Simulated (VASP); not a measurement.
A run of VASP 6.6.1 is set up as follows.

The input INCAR:

```
SYSTEM = PtS2
PREC = Accurate
ENCUT = 400
EDIFF = 1E-6
ISMEAR = 0
SIGMA = 0.04
LREAL = .FALSE.
LASPH = .TRUE.
NELM = 120
ALGO = Normal
ISIF = 2
LWAVE = .FALSE.
LCHARG = .FALSE.
LDIPOL = .TRUE.
IDIPOL = 3
DIPOL = 0.5 0.5 0.622
GGA = PE
IVDW = 12
NBANDS = 18
GGA_COMPAT = .FALSE.
NELMDL = -8
```

The input KPOINTS:

```
Automatic mesh
0
G
  12 12 1
  0 0 0
```

POSCAR

```
PtS2
1.0
    3.5796551128      0.0000000000      0.0000000000
   -1.7898275564      3.1000722645      0.0000000000
    0.0000000000      0.0000000000     23.5400000000
S Pt
2 1
Direct
    0.0000000000      0.0000000000      0.5704894426
    0.6666666667      0.3333333333      0.6738281698
    0.3333333333      0.6666666667      0.6218962462
```

Potentials or basis: VASP PAW PBE potentials, release 64 (S, Pt).

Launch:

```sh
$ cat potpaw_PBE.64/S/POTCAR potpaw_PBE.64/Pt/POTCAR > POTCAR
$ mpirun -np 1 vasp_std > vasp.out
```

Question: Predict the dispersion energy per atom.

Answer: -0.271 eV.

Question: Predict the band gap on the k mesh.

Answer: 1.76 eV (least direct gap 1.90 eV).

Forces in eV/Å, atoms in the order of the input:
```
S    0.000  0.000 -0.071
S    0.000  0.000 -0.041
Pt   0.000  0.000  0.113
```

Caveat: spin-orbit coupling is left out, which moves the levels of the heavy elements.

Cost: the PBE+D3(BJ) single point behind this (3 atoms in its input) needed 2 min of wall time on one MPI rank of Intel Xeon (Emerald Rapids). The host was shared with other jobs, which can slow a run.
